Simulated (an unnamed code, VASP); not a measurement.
**AlGa5As6 in VASP and in the unnamed code**

```
CELL_PARAMETERS angstrom
4.06149 0.00000 0.00000
0.00000 4.06149 0.00000
0.00000 0.00000 17.21926
ATOMIC_POSITIONS crystal
Al 0.00000 0.00000 0.50000
Ga 0.00000 0.00000 0.83317
Ga 0.50000 0.50000 0.00000
Ga 0.00000 0.00000 0.16683
Ga 0.50000 0.50000 0.33359
Ga 0.50000 0.50000 0.66641
As 0.50000 0.00000 0.91659
As 0.00000 0.50000 0.08341
As 0.50000 0.00000 0.25020
As 0.00000 0.50000 0.41732
As 0.50000 0.00000 0.58268
As 0.00000 0.50000 0.74980
```

Alike in both runs: functional PBE; k mesh 10 × 10 × 2; occupations gaussian, width 0.02 eV; no spin polarisation.

The unnamed code relaxed the structure, and its values are those at the end. VASP's run is a single point on that final structure, the one shown.

```csv
,VASP,unnamed code
version,VASP 6.6.1,unnamed code
potentials or method,"VASP PAW PBE potentials, release 64 (Al, Ga_d, As)","scalar-relativistic, plane waves, PAW"
plane-wave cutoff (eV),500,420
valence electrons in the cell,98,158
```

|  | VASP | unnamed code | unnamed code less VASP |
| --- | --- | --- | --- |
| gap on the k mesh at the Fermi level (eV) | 0.40 | 0.40 | -0.003 |
| least direct gap on the mesh (eV) | 0.40 | 0.40 | -0.003 |
| pressure (GPa) | 0.2 | 0.0 | -0.16 |

The functional is the same, so the differences come from potentials, cutoffs and numerics. VASP's potentials hold 98 valence electrons a cell and the unnamed code's 158, so a difference there can come from the potentials and not from the codes.

Time and hardware:

- unnamed code: 9.6 min of wall time on 1 thread of an Arm Neoverse V1, started by `dft run input.yaml --threads 1 --pin off --max-ram 2560MiB --backend cpu --events-out ev --progress --plain --runs-dir out`.

Each run was timed once on a shared host, so it is rough. The unnamed code's time covers its whole relaxation, of 4 steps. The unnamed code was a development build.
